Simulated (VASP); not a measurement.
The system is GaO3.

```
CELL_PARAMETERS angstrom
3.56875 0.00000 0.00000
0.00000 3.56875 0.00000
0.00000 0.00000 3.56875
ATOMIC_POSITIONS crystal
Ga 0.50000 0.50000 0.50000
O 0.50000 0.00000 0.00000
O 0.00000 0.50000 0.00000
O 0.00000 0.00000 0.50000
```

The cell was generated, and may not be a known phase.

```yaml
Program: VASP 6.6.1
Task: relaxation of cell and atoms
Functional: PBE
Potentials_or_basis: VASP PAW PBE potentials, release 64 (Ga_d, O)
Cutoff: 600 eV
k_mesh: 6 × 6 × 6
Occupations: gaussian, width 0.2 eV
Spin: no spin polarisation
```

At the start: pressure -21.4 GPa; volume 11.36 Å³/atom.

Where does the relaxation end?

Over 3 steps the energy falls by 206.3 meV/atom and the volume is 8.94 Å³/atom (-21.3 %); space group Pm-3m (No. 221, to 0.1 Å) before and after.

Step by step:
| step | energy change (eV) | largest force (eV/Å) | pressure (GPa) | volume (Å³) |
| --- | --- | --- | --- | --- |
| 1 | 0.0000 | 0.0000 | -21.38 | 45.45 |
| 2 | -0.8230 | 0.0000 | -1.90 | 36.19 |
| 3 | -0.8253 | 0.0000 | 0.03 | 35.77 |

Final structure:
```
Ga O
1.0
     3.29496    0.00000    0.00000
     0.00000    3.29496    0.00000
     0.00000    0.00000    3.29496
Ga O
1 3
Direct
  0.50000 0.50000 0.50000
  0.50000 0.00000 0.00000
  0.00000 0.50000 0.00000
  0.00000 0.00000 0.50000
```

Caveat: the volume moved by over 15 % at a fixed basis, so the end points are rough; an odd number of electrons without spin polarisation forces a metal; a magnetic or distorted state may lie lower.

Time and hardware: the PBE cell relaxation behind this (4 atoms in its input) took 1.8 min of wall time on one MPI rank of Intel Xeon (Emerald Rapids). Command: `mpirun -np 1 vasp_std > vasp.out`. The host was shared, so the time is rough.
